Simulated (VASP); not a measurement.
# C (R-3m) in VASP: notebook

Runs on C. Level: PBE. Tasks: single point.

Everything below comes from runs of VASP 6.6.1. Logs are shortened: lines on timing, memory, paths and dates and some standing lists are left out, and cuts for length are marked.

## 1. The cell of the first run

It takes space group R-3m (No. 166, trigonal). Conventional cell: a = 2.525 Å, b = 2.525 Å, c = 12.372 Å, α = 90.00°, β = 90.00°, γ = 120.00°. Within 2.0 Å of C (site symmetry 3m) lie 4 C at 1.48 to 1.55 Å. C (site symmetry 3m) has 4 C at 1.55 to 1.64 Å within 2.1 Å.

## 2. Single point, PBE (atoms displaced along a vibrational mode)

Input file INCAR:

```
SYSTEM = C
  ALGO = Normal
  EDIFF = 1E-7
  ENCUT = 520
  GGA = PE
  ISIF = 2
  ISMEAR = 0
  ISYM = 0
  LASPH = .True.
  LCHARG = .True.
  LELF = .True.
  LREAL = .False.
  LVHAR = .True.
  LWAVE = .False.
  NBANDS = 16
  NELM = 80
  PREC = Accurate
  SIGMA = 0.05
```

Input file KPOINTS:

```
k-points
0
Gamma
  12 12 10
  0 0 0
```

Input file POSCAR:

```
C
1.0
    0.0000000000     -1.7857375322     -1.7857375322
   -1.7857375322      0.0000000000     -1.7857375322
    1.7857375322      1.7857375322     -3.5714750644
C
4
Direct
    0.7403011989      0.7403011989      0.7790980748
    0.2596988011      0.2596988011      0.2209019252
    0.3846988011      0.3846988011      0.8459019252
    0.8653011989      0.8653011989      0.4040980748
```

Potentials or basis: VASP PAW PBE potentials, release 64 (C).

Run with:

```bash
> cat potpaw_PBE.64/C/POTCAR > POTCAR
> mpirun -np 1 vasp_std > vasp.out
```

OUTCAR:

```text
SYSTEM = C
   EDIFF = 1E-7
   ENCUT = 520
   GGA = PE
   ISIF = 2
   ISMEAR = 0
   ISYM = 0
   LASPH = .True.
   LREAL = .False.
   NELM = 80
   PREC = Accurate

 ion  position               nearest neighbor table
   1  0.740  0.740  0.779-   3 1.48   3 1.48   3 1.48   4 1.55
   2  0.260  0.260  0.221-   3 1.55   4 1.64   4 1.64   4 1.64
   3  0.385  0.385  0.846-   1 1.48   1 1.48   1 1.48   2 1.55
   4  0.865  0.865  0.404-   1 1.55   2 1.64   2 1.64   2 1.64

IMPORTANT INFORMATION: All symmetrisations will be switched off!
NOSYMM: (Re-)initialisation of all symmetry stuff for point group C_1.

----------------------------------------------------------------------------------------

                                     Primitive cell

  volume of cell :      22.7779

  direct lattice vectors                    reciprocal lattice vectors
     0.000000000 -1.785737532 -1.785737532     0.139998177 -0.419994532 -0.139998177
    -1.785737532  0.000000000 -1.785737532    -0.419994532  0.139998177 -0.139998177
     1.785737532  1.785737532 -3.571475064     0.139998177  0.139998177 -0.139998177

  length of vectors
     2.525414237  2.525414237  4.374145768     0.464321426  0.464321426  0.242483956

  position of ions in fractional coordinates (direct lattice)
     0.740301199  0.740301199  0.779098075
     0.259698801  0.259698801  0.220901925
     0.384698801  0.384698801  0.845901925
     0.865301199  0.865301199  0.404098075

  ion indices of the primitive-cell ions
   primitive index   ion index
                 1           1
                 2           2
                 3           3
                 4           4

----------------------------------------------------------------------------------------

 KPOINTS: k-points

Automatic generation of k-mesh.
 Grid dimensions read from file:
 generate k-points for:   12   12   10

 Generating k-lattice:

  Cartesian coordinates                     Fractional coordinates (reciprocal lattice)
     0.011666515 -0.034999544 -0.011666515     0.083333333  0.000000000  0.000000000
    -0.034999544  0.011666515 -0.011666515     0.000000000  0.083333333  0.000000000
     0.013999818  0.013999818 -0.013999818     0.000000000  0.000000000  0.100000000

  Length of vectors
     0.038693452  0.038693452  0.024248396

  Shift w.r.t. Gamma in fractional coordinates (k-lattice)
     0.000000000  0.000000000  0.000000000

 -----------------------------------------------------------------------------
|                                                                             |
|           W    W    AA    RRRRR   N    N  II  N    N   GGGG   !!!           |
|           W    W   A  A   R    R  NN   N  II  NN   N  G    G  !!!           |
|           W    W  A    A  R    R  N N  N  II  N N  N  G       !!!           |
|           W WW W  AAAAAA  RRRRR   N  N N  II  N  N N  G  GGG   !            |
|           WW  WW  A    A  R   R   N   NN  II  N   NN  G    G                |
|           W    W  A    A  R    R  N    N  II  N    N   GGGG   !!!           |
|                                                                             |
|     Your reciprocal lattice and k-lattice belong to different lattice       |
|     classes:                                                                |
|                                                                             |
|        The reciprocal lattice is rhombohedral (trigonal),                   |
|        whereas your k-lattice is base-centered monoclinic.                  |
|                                                                             |
|     Results are often still useful ...                                      |
|                                                                             |
 -----------------------------------------------------------------------------

 WARNING: IBZKPT: internal override: KBLOWUP is changed to .FALSE.
      ... skipping the blow-up phase ...

 Subroutine IBZKPT returns following result:
 ===========================================

 Found    724 irreducible k-points:

 Following reciprocal coordinates:
            Coordinates               Weight
  0.000000  0.000000  0.000000      1.000000
  0.083333  0.000000  0.000000      2.000000
  0.166667  0.000000 -0.000000      2.000000
  0.250000  0.000000 -0.000000      2.000000
  0.333333  0.000000 -0.000000      2.000000
  0.416667  0.000000  0.000000      2.000000
[... 16 lines left out ...]
  0.250000  0.166667 -0.000000      2.000000
  0.333333  0.166667 -0.000000      2.000000
 [... further k-points ...]
   k-points           NKPTS =    724   k-points in BZ     NKDIM =    724   number of bands    NBANDS=     16
   number of dos      NEDOS =    301   number of ions     NIONS =      4
   total plane-waves  NPLWV =  14400
   dimension x,y,z NGX =    20 NGY =   20 NGZ =   36
   dimension x,y,z NGXF=    40 NGYF=   40 NGZF=   72
   ions per type =               4
   NGX,Y,Z   is equivalent  to a cutoff of  13.17, 13.17, 13.68 a.u.
   NGXF,Y,Z  is equivalent  to a cutoff of  26.33, 26.33, 27.36 a.u.
 SYSTEM =  C
   PREC   = accura    normal or accurate (medium, high low for compatibility)
   ISTART =      0    job   : 0-new  1-cont  2-samecut
   ICHARG =      2    charge: 1-file 2-atom 10-const
   ISPIN  =      1    spin polarized calculation?
   LNONCOLLINEAR =      F non collinear calculations
   LSORBIT =      F    spin-orbit coupling
   LASPH  =      T    aspherical Exc in radial PAW
   ENCUT  =  520.0 eV  38.22 Ry    6.18 a.u.   4.70  4.70  8.13*2*pi/ulx,y,z
   NELM   =     80;   NELMIN=  2; NELMDL= -5     # of ELM steps
   EDIFF  = 0.1E-06   stopping-criterion for ELM
   LREAL  =      F    real-space projection
   EDIFFG = 0.1E-05   stopping-criterion for IOM
   NSW    =      0    number of steps for IOM
   IBRION =     -1    ionic relax: 0-MD 1-quasi-New 2-CG
   NFREE  =      0    steps in history (QN), initial steepest desc. (CG)
   ISIF   =      2    stress and relaxation
   ISYM   =      0    0-nonsym 1-usesym 2-fastsym
   POTIM  = 0.5000    time-step for ionic-motion
   TEBEG  =    0.0;   TEEND  =   0.0 temperature during run
   PSTRESS=    0.0 pullay stress
   NELECT =      16.0000    total number of electrons
   NUPDOWN=      -1.0000    fix difference up-down
   EMIN   =  10.00;   EMAX   =-10.00  energy-range for DOS
   EFERMI =   0.00;   METHOD = LEGACY
   ISMEAR =     0;   SIGMA  =   0.05  broadening in eV -4-tet -1-fermi 0-gaus
   EFERMI_NEDOS =   21; number of points for ismear=-14 and -15
   IALGO  =     38    algorithm
   IMIX   =      4    mixing-type and parameters
     AMIX     =   0.40;   BMIX     =  1.00
     AMIX_MAG =   1.60;   BMIX_MAG =  1.00
  volume/ion in A,a.u.               =       5.69        38.43
  Fermi-wavevector in a.u.,A,eV,Ry     =   1.455271  2.750063 28.814604  2.117814
  Thomas-Fermi vector in A             =   2.572325
   LORBIT       =      0    0 simple, 1 ext, 2 COOP (PROOUT), +10 PAW based schemes
   GGA     = PE    functional components
   LHFCALC =     F    Hartree Fock is set to
   AEXX    =    0.0000 exact exchange contribution
   IVDW    =     0    specifies the selected vdW correction
   LEPSILON=     F    determine dielectric tensor
   LRPA    =     F    only Hartree local field effects (RPA)
 non-spin polarized calculation
 Gauss-broadening in eV      SIGMA  =   0.05
  energy-cutoff  :      520.00
  volume of cell :       22.78
 maximum number of plane-waves:       633
   NGX =  9   NGY =  9   NGZ = 17

 number of electron      16.0000001 magnetization

 Free energy of the ion-electron system (eV)
  ---------------------------------------------------
  ext. energy  EPLUGINS =         0.00000000
  ---------------------------------------------------
  free energy    TOTEN  =       -34.45175143 eV

  energy without entropy =      -34.45175143  energy(sigma->0) =      -34.45175143

 E-fermi :  11.1100     XC(G=0): -13.2648

 val. band max:       10.8501876674   @ k =   0.0000   0.0000   0.0000
 cond. band min:      13.4216081315   @ k =   0.0000  -0.4167   0.4000
 fundamental gap:      2.5714204641
 Fermi energy:        11.1099806240

 k-point     1 :       0.0000    0.0000    0.0000
  band No.  band energies     occupation
      1     -12.0889      2.00000
      2      -5.4795      2.00000
      3      -3.9107      2.00000
      4       5.8557      2.00000
      5       5.8558      2.00000
      6      10.0763      2.00000
[... 8 lines left out ...]
     15      21.7819      0.00000
     16      23.6928      0.00000

 k-point     2 :       0.0833    0.0000    0.0000
  band No.  band energies     occupation
      1     -11.9167      2.00000
      2      -5.3974      2.00000
      3      -3.6711      2.00000
      4       5.1133      2.00000
      5       5.5687      2.00000
      6       9.5953      2.00000
[... 8 lines left out ...]
     15      21.8970      0.00000
     16      23.8141      0.00000

 k-point     3 :       0.1667    0.0000   -0.0000
  band No.  band energies     occupation
      1     -11.4021      2.00000
      2      -5.1176      2.00000
      3      -3.0031      2.00000
      4       3.3237      2.00000
      5       4.8838      2.00000
      6       7.7683      2.00000
[... 8 lines left out ...]
     15      21.9955      0.00000
     16      23.8893      0.00000

 k-point     4 :       0.2500    0.0000   -0.0000
  band No.  band energies     occupation
      1     -10.5527      2.00000
      2      -4.6045      2.00000
      3      -2.0334      2.00000
      4       1.1878      2.00000
      5       4.1085      2.00000
      6       5.5191      2.00000
[... 8 lines left out ...]
     15      23.1300      0.00000
     16      23.6940      0.00000

 k-point     5 :       0.3333    0.0000   -0.0000
  band No.  band energies     occupation
      1      -9.3840      2.00000
      2      -3.9580      2.00000
      3      -1.6078      2.00000
      4      -0.0328      2.00000
      5       3.3217      2.00000
      6       3.4542      2.00000
[... 8 lines left out ...]
     15      23.2881      0.00000
     16      25.0793      0.00000

 k-point     6 :       0.4167    0.0000    0.0000
  band No.  band energies     occupation
      1      -7.9367      2.00000
      2      -4.3211      2.00000
      3      -2.0189      2.00000
      4       1.0086      2.00000
      5       1.5541      2.00000
      6       3.0295      2.00000
[... 8 lines left out ...]
     15      23.9404      0.00000
     16      24.4935      0.00000
[... 267 lines left out ...]
 k-point    21 :       0.0833    0.1667   -0.0000
  band No.  band energies     occupation
      1     -11.5478      2.00000
      2      -5.5068      2.00000
      3      -2.8749      2.00000
      4       4.0112      2.00000
      5       4.9139      2.00000
      6       8.3768      2.00000
[... 8 lines left out ...]
     15      21.9665      0.00000
     16      23.9051      0.00000

 k-point    22 :       0.1667    0.1667   -0.0000
  band No.  band energies     occupation
      1     -11.3519      2.00000
      2      -5.6068      2.00000
      3      -2.4196      2.00000
      4       3.4930      2.00000
      5       4.7356      2.00000
      6       7.1597      2.00000
[... 8 lines left out ...]
     15      21.8104      0.00000
     16      24.0046      0.00000

 k-point    23 :       0.2500    0.1667   -0.0000
  band No.  band energies     occupation
      1     -10.8175      2.00000
      2      -5.4005      2.00000
      3      -1.6888      2.00000
      4       2.3655      2.00000
      5       3.8208      2.00000
      6       5.9873      2.00000
[... 8 lines left out ...]
     15      22.6834      0.00000
     16      24.0705      0.00000

 k-point    24 :       0.3333    0.1667   -0.0000
  band No.  band energies     occupation
      1      -9.9540      2.00000
      2      -4.8974      2.00000
      3      -0.8879      2.00000
      4       1.1131      2.00000
      5       2.4719      2.00000
      6       4.9683      2.00000
[... 8 lines left out ...]
     15      23.3240      0.00000
     16      24.5362      0.00000

 [... further k-points ...]

------------------------ aborting loop because EDIFF is reached ----------------------------------------

  FORCE on cell =-STRESS in cart. coord.  units (eV):
  Direction    XX          YY          ZZ          XY          YZ          ZX
  --------------------------------------------------------------------------------------
  -------------------------------------------------------------------------------------
  Total        1.0597176      1.0597176      1.0596413     -1.1066104      1.1064859      1.1064859
  in kB       74.5397356     74.5397358     74.5343712    -77.8381386     77.8293849     77.8293834
  external PRESSURE =      74.5379475 kB  Pullay stress =       0.0000000 kB

 VOLUME and BASIS-vectors are now :
 -----------------------------------------------------------------------------
  energy-cutoff  :      520.00
  volume of cell :       22.78
      direct lattice vectors                 reciprocal lattice vectors
     0.000000000 -1.785737532 -1.785737532     0.139998177 -0.419994532 -0.139998177
    -1.785737532  0.000000000 -1.785737532    -0.419994532  0.139998177 -0.139998177
     1.785737532  1.785737532 -3.571475064     0.139998177  0.139998177 -0.139998177

 POSITION                                       TOTAL-FORCE (eV/Angst)
 -----------------------------------------------------------------------------------
      0.06928      0.06928     -5.42650        -4.274187     -4.274187      4.274430
     -0.06928     -0.06928     -1.71645         4.704161      4.704161     -4.704238
      0.82359      0.82359     -4.39506         4.274187      4.274187     -4.274430
     -0.82359     -0.82359     -4.53363        -4.704161     -4.704161      4.704238
 -----------------------------------------------------------------------------------
    total drift:                               -0.000000     -0.000000      0.000000

  FREE ENERGIE OF THE ION-ELECTRON SYSTEM (eV)
  ---------------------------------------------------
  free  energy   TOTEN  =       -34.4517514293 eV

  energy  without entropy=      -34.4517514293  energy(sigma->0) =      -34.45175143
```

Run time: 2 min. Hardware: 1 thread of AMD EPYC 9R45 (Zen 5), shared host; peak memory 0.25 GiB.

What came out:

| Quantity | Value |
| --- | --- |
| Free energy | -34.4518 eV |
| Pressure | 7.5 GPa |
| Largest force | 8.148 eV/Å |
| Band gap on the k mesh | 2.57 eV (least direct gap 4.22 eV) |

Forces on the atoms (eV/Å):
```
C   -4.274 -4.274  4.274
C    4.704  4.704 -4.704
C    4.274  4.274 -4.274
C   -4.704 -4.704  4.704
```

Caveat: the cell differs from its parent crystal (atoms displaced along a vibrational mode); the cell stands under pressure; forces of over 1 eV/Å act on the atoms, so gaps and moduli don't describe the material at rest. A k mesh can miss the band edges.

## 3. Single point, PBE (atoms displaced along a vibrational mode)

Input file INCAR:

```
  ALGO = Normal
  EDIFF = 1E-6
  ENCUT = 520
  GGA = PE
  ISIF = 2
  ISMEAR = 0
  ISYM = 0
  LASPH = T
  LCHARG = F
  LREAL = F
  LWAVE = F
  NBANDS = 16
  NELM = 100
  PREC = Accurate
  SIGMA = 0.05
```

Input file KPOINTS:

```
k-points
0
Gamma
  12 12 10
```

Input file POSCAR:

```
C
1.0
    0.0000000000     -1.7857375322     -1.7857375322
   -1.7857375322      0.0000000000     -1.7857375322
    1.7857375322      1.7857375322     -3.5714750644
C
4
Direct
    0.7572741008      0.7572741008      0.7281764439
    0.2427258992      0.2427258992      0.2718235561
    0.3677258992      0.3677258992      0.8968235561
    0.8822741008      0.8822741008      0.3531764439
```

Potentials or basis: VASP PAW PBE potentials, release 64 (C).

Run with:

```bash
> cat potpaw_PBE.64/C/POTCAR > POTCAR
> mpirun -np 1 vasp_std > vasp.out
```

OUTCAR:

```text
EDIFF = 1E-6
   ENCUT = 520
   GGA = PE
   ISIF = 2
   ISMEAR = 0
   ISYM = 0
   LASPH = T
   LREAL = F
   NELM = 100
   PREC = Accurate

 ion  position               nearest neighbor table
   1  0.757  0.757  0.728-   4 1.55   3 1.62   3 1.62   3 1.62
   2  0.243  0.243  0.272-   4 1.50   4 1.50   4 1.50   3 1.55
   3  0.368  0.368  0.897-   2 1.55   1 1.62   1 1.62   1 1.62
[... 639 lines left out ...]

  FORCE on cell =-STRESS in cart. coord.  units (eV):
  Direction    XX          YY          ZZ          XY          YZ          ZX
  --------------------------------------------------------------------------------------
  -------------------------------------------------------------------------------------
  Total        0.6434088      0.6434088      0.6433279     -0.6480086      0.6478598      0.6478597
  in kB       45.2568915     45.2568936     45.2511995    -45.5804343     45.5699716     45.5699638
  external PRESSURE =      45.2549949 kB  Pullay stress =       0.0000000 kB

 VOLUME and BASIS-vectors are now :
 -----------------------------------------------------------------------------
  energy-cutoff  :      520.00
  volume of cell :       22.78
      direct lattice vectors                 reciprocal lattice vectors
     0.000000000 -1.785737532 -1.785737532     0.139998177 -0.419994532 -0.139998177
    -1.785737532  0.000000000 -1.785737532    -0.419994532  0.139998177 -0.139998177
     1.785737532  1.785737532 -3.571475064     0.139998177  0.139998177 -0.139998177

 POSITION                                       TOTAL-FORCE (eV/Angst)
 -----------------------------------------------------------------------------------
     -0.05196     -0.05196     -5.30525         3.572253      3.572253     -3.572372
      0.05196      0.05196     -1.83770        -3.330261     -3.330261      3.330505
      0.94483      0.94483     -4.51631        -3.572253     -3.572253      3.572372
     -0.94483     -0.94483     -4.41238         3.330261      3.330261     -3.330505
 -----------------------------------------------------------------------------------
    total drift:                                0.000000      0.000000     -0.000000

  FREE ENERGIE OF THE ION-ELECTRON SYSTEM (eV)
  ---------------------------------------------------
  free  energy   TOTEN  =       -35.2783924739 eV

  energy  without entropy=      -35.2783924739  energy(sigma->0) =      -35.27839247
```

It took 90 s on 1 thread of AMD EPYC 9R45 (Zen 5), shared host; peak memory 0.26 GiB.

Results:

```yaml
Free_energy: -35.2784 eV
Pressure: 4.5 GPa
Largest_force: 6.187 eV/Å
Band_gap_on_the_k_mesh: 3.18 eV (least direct gap 4.70 eV)
```

Forces in eV/Å, atoms in the order of the input:
```
C    3.572  3.572 -3.572
C   -3.330 -3.330  3.331
C   -3.572 -3.572  3.572
C    3.330  3.330 -3.331
```

Stress tensor (GPa, compression positive):
```
 4.53 -4.56  4.56
-4.56  4.53  4.56
 4.56  4.56  4.53
```

Caveat: the cell differs from its parent crystal (atoms displaced along a vibrational mode); the cell stands under pressure; forces of over 1 eV/Å act on the atoms, so gaps and moduli don't describe the material at rest. A k mesh can miss the band edges.
